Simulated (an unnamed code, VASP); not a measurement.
# Ti3C2 in VASP and in the unnamed code

```
CELL_PARAMETERS angstrom
3.09251 0.00000 0.00000
-1.54626 2.67819 0.00000
0.00000 0.00000 7.27899
ATOMIC_POSITIONS crystal
Ti 0.00000 0.00000 0.00000
Ti 0.33333 0.66667 0.67835
Ti 0.66667 0.33333 0.32165
C 0.33333 0.66667 0.17669
C 0.66667 0.33333 0.82331
```

Alike in both runs: functional r2SCAN; k mesh 6 × 6 × 4; occupations gaussian, width 0.1 eV; no spin polarisation.

The unnamed code relaxed the structure, and its values are those at the end. VASP's run is a single point on that final structure, the one shown.

```csv
,VASP,unnamed code
version,VASP 6.6.1,unnamed code
potentials or method,"VASP PAW PBE potentials, release 64 (Ti_sv, C_h)","scalar-relativistic, plane waves, PAW"
plane-wave cutoff (eV),1430,500
valence electrons in the cell,44,44
```

|  | VASP | unnamed code | unnamed code less VASP |
| --- | --- | --- | --- |
| gap on the k mesh at the Fermi level (eV) | none | none | - |
| pressure (GPa) | 0.7 | -0.1 | -0.83 |
| rms of the force components (eV/Å) | 0.026 | 0.015 | -0.0111 |

VASP's potentials were made for PBE, not for r2SCAN. A gap of «none» marks a metal or a gap that the smearing closes. With one functional, cell and mesh, what is left measures potentials, basis and numerics.

The k mesh is coarse, so the values compare programs but aren't converged.

Run times:

|  | VASP | unnamed code |
| --- | --- | --- |
| wall time | not given | 48 s |
| run on | 1 core | 1 thread |
| processor | AMD EPYC 7R43 (Zen 3) | Intel Xeon 6975P-C (Granite Rapids) |
| launch command | `mpirun -np 1 vasp_std > vasp.out` | `dft run input.yaml --threads 1 --pin off --max-ram 2560MiB --backend cpu --events-out ev --progress --plain --runs-dir out` |

Each run was timed once on a host shared with other jobs, which can slow it. The unnamed code's time covers its whole relaxation, of 13 steps. The unnamed code was a development build.
